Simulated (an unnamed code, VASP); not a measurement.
**One calculation of Al3Si2B, two programs**

INCAR

```
  ALGO = Normal
  EDIFF = 1E-7
  EDIFFG = -0.04
  ENCUT = 600
  GGA = PE
  IBRION = 2
  ISIF = 3
  ISMEAR = 0
  LASPH = True
  LCHARG = False
  LREAL = False
  LWAVE = False
  NELM = 60
  NSW = 90
  PREC = Accurate
  SIGMA = 0.1
```

The input KPOINTS:

```
k-points
0
Gamma
  4 4 4
```

Contents of POSCAR:

```
Al3Si2B
1.0
    0.0000000000      3.9170505800      3.9689702400
    3.0495921400      0.0000000000      3.9689702400
    3.0495921400      3.9170505800      0.0000000000
Al Si B
3 2 1
Direct
    0.1866663600      0.1866663600      0.8133336400
    0.8133336400      0.8133336400      0.1866663600
    0.5000000000      0.5000000000      0.5000000000
    0.2309823500      0.7690176500      0.7690176500
    0.7690176500      0.2309823500      0.2309823500
    0.0000000000      0.0000000000      0.0000000000
```

Input for the unnamed code:

```yaml
crystal:
  lattice:
    - [0.0, 3.91705058, 3.96897024]
    - [3.04959214, 0.0, 3.96897024]
    - [3.04959214, 3.91705058, 0.0]
  atoms:
    - { symbol: Al, position: [0.18666636, 0.18666636, 0.81333364] }
    - { symbol: Al, position: [0.81333364, 0.81333364, 0.18666636] }
    - { symbol: Al, position: [0.5, 0.5, 0.5] }
    - { symbol: Si, position: [0.23098235, 0.76901765, 0.76901765] }
    - { symbol: Si, position: [0.76901765, 0.23098235, 0.23098235] }
    - { symbol: B, position: [0.0, 0.0, 0.0] }
basis:
  ecutwfc: 420
kpoints:
  mp_grid: { grid: [4, 4, 4] }
hamiltonian:
  xc: pbe
scf:
  occupations: { method: gaussian, width: 0.1 }
  lower_state_search: "off"
output:
  forces: true
  stress: true
  eigenvalues: true
relax:
  adjacent_minimum: "off"
  f_tol: 0.04
  max_steps: 70
  cell: { stress_tol: 0.4 }
```

Alike in both runs: task relaxation of cell and atoms; functional PBE; k mesh 4 × 4 × 4; occupations gaussian, width 0.1 eV; no spin polarisation.

|  | VASP | unnamed code |
| --- | --- | --- |
| version | VASP 6.6.1 | unnamed code |
| potentials or method | VASP PAW PBE potentials, release 64 (Al, Si, B), cutoff 600 eV | scalar-relativistic, plane waves, PAW |
| valence electrons in the cell | 20 | 20 |

|  | VASP | unnamed code | unnamed code less VASP |
| --- | --- | --- | --- |
| gap on the k mesh at the Fermi level, each at its own relaxed structure (eV) | none | none | - |
| relaxed volume (Å³/atom) | 18.61 | 18.68 | +0.079 |
| relaxed length of the cell vector where the two differ most in proportion (Å) | 6.843 | 6.859 | +0.0166 |

A gap of «none» marks a metal or a gap that the smearing closes.

The k mesh is coarse, so the values compare programs but aren't converged. Noted on VASP's run: the volume moved by over 15 %.

How long it took:

- unnamed code: 45 s of wall time on 1 thread of an Arm Neoverse V2, started by `dft run input.yaml --threads 1 --pin off --max-ram 2560MiB --backend cpu --events-out ev --progress --plain --runs-dir out`.

Each run was timed once on a shared host, so it is rough. The unnamed code's time covers its whole relaxation, of 21 steps. The unnamed code was a development build.
